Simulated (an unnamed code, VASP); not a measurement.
## Two plane-wave programs on ScAl3

```
Sc Al
1.0
     4.21379    0.00000    0.00000
     0.00000    3.92880    0.00000
     0.00000    0.00000    4.07130
Sc Al
1 3
Direct
  0.00000 0.00000 0.00000
  0.50000 0.00000 0.50000
  0.00000 0.50000 0.50000
  0.50000 0.50000 0.00000
```

Change from the starting cell: strain +0.0350 x Voigt [1, -1, 0, 0, 0, 0], atoms carried along.

Alike in both runs: task single point; functional PBEsol; k mesh 12 × 12 × 12; occupations gaussian, width 0.15 eV; no spin polarisation.

|  | VASP | unnamed code |
| --- | --- | --- |
| version | VASP 6.6.1 | unnamed code |
| potentials or method | VASP PAW PBE potentials, release 64 (Sc_sv, Al) | scalar-relativistic, plane waves, PAW |
| plane-wave cutoff (eV) | 520 | 420 |
| valence electrons in the cell | 20 | 20 |

|  | VASP | unnamed code | unnamed code less VASP |
| --- | --- | --- | --- |
| gap on the k mesh at the Fermi level (eV) | none | none | - |
| pressure (GPa) | 0.5 | 0.4 | -0.13 |
| traceless stress, the component that is largest in VASP (GPa) | -5.24 | -5.23 | +0.015 |

VASP's potentials were made for PBE, not for PBEsol. A gap of «none» marks a metal or a gap that the smearing closes. The functional is the same, so the differences come from potentials, cutoffs and numerics.

Time and hardware:

|  | VASP | unnamed code |
| --- | --- | --- |
| wall time | not given | 14 s |
| run on | 1 core | 1 thread |
| processor | AMD EPYC 9R45 (Zen 5) | Arm Neoverse V2 |
| launch command | `mpirun -np 1 vasp_std > vasp.out` | `dft run input.yaml --threads 1 --pin off --max-ram 2560MiB --backend cpu --events-out ev --progress --plain --runs-dir out` |

Each time is that of a single run on a host shared with other jobs, which can slow it. A time includes anything else that the run computed. The unnamed code was a development build. These times show the scale of the cost.
